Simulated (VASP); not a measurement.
Runs of VASP 6.6.1 on TiSe2. The structure is that of space group P-3m1 (No. 164), or close to it. The cells are those of the table. 

```tsv
level	U	cell	cutoff (eV)	smearing	gap on the mesh (eV)	pressure (GPa)	largest force (eV/Å)
b88 exchange, pbe correlation	-	a = 3.559, b = 3.559, c = 6.044 Å, angles 90.0, 90.0, 120.0°, 3 atoms	500	fermi-dirac 0.05 eV	none	-0.2	0.12
b88 exchange, pbe correlation	-	a = 3.488, b = 3.488, c = 5.923 Å, angles 90.0, 90.0, 120.0°, 3 atoms	500	fermi-dirac 0.05 eV	none	5.2	0.50
b88 exchange, pbe correlation	-	a = 3.605, b = 3.605, c = 6.122 Å, angles 90.0, 90.0, 120.0°, 3 atoms	500	fermi-dirac 0.05 eV	none	-3.0	0.47
b88 exchange, pbe correlation	-	a = 3.512, b = 3.512, c = 5.964 Å, angles 90.0, 90.0, 120.0°, 3 atoms	500	fermi-dirac 0.05 eV	none	3.2	0.28
b88 exchange, pbe correlation	-	a = 3.536, b = 3.536, c = 6.004 Å, angles 90.0, 90.0, 120.0°, 3 atoms	500	fermi-dirac 0.05 eV	none	1.4	0.07
b88 exchange, pbe correlation	-	a = 3.583, b = 3.583, c = 6.083 Å, angles 90.0, 90.0, 120.0°, 3 atoms	500	fermi-dirac 0.05 eV	none	(b)	0.31
r2SCAN+D4+U	Ti d U = 3.0 eV	a = 3.488, b = 3.488, c = 5.923 Å, angles 90.0, 90.0, 120.0°, 3 atoms	550	fermi-dirac 0.01 eV	none	7.1	0.48
b88 exchange, pbe correlation	-	a = 3.464, b = 3.464, c = 5.881 Å, angles 90.0, 90.0, 120.0°, 3 atoms	500	fermi-dirac 0.05 eV	none	(a)	0.75
```

Alike in all rows: task single point; potentials or basis VASP PAW PBE potentials, release 64 (Se, Ti_sv); no spin polarisation; k mesh 9 × 9 × 5.

Q: Estimate the missing entries.

A: (a) 7.4; (b) -1.6.

Caveats: the PAW data sets were made with another functional, which shifts forces and pressure a little; the cell stands under pressure (at least some runs); U without spin polarisation on a metal has little footing (at least some runs).

A k mesh can miss the band edges, and the runs leave out spin-orbit coupling on Se.

A gap of «none» marks levels without a gap at the run's occupations.

Cost: 8 timed runs behind this (inputs of 3 atoms) needed 39 s to 4.8 min of wall time each (median 42 s), on one MPI rank of AMD EPYC 9R45 (Zen 5) or Intel Xeon Platinum 8375C (Ice Lake). For example: r2SCAN+D4+U single point, 4.8 min. Launch command: `mpirun -np 1 vasp_std > vasp.out`. The hosts were shared with other jobs, which can slow a run.
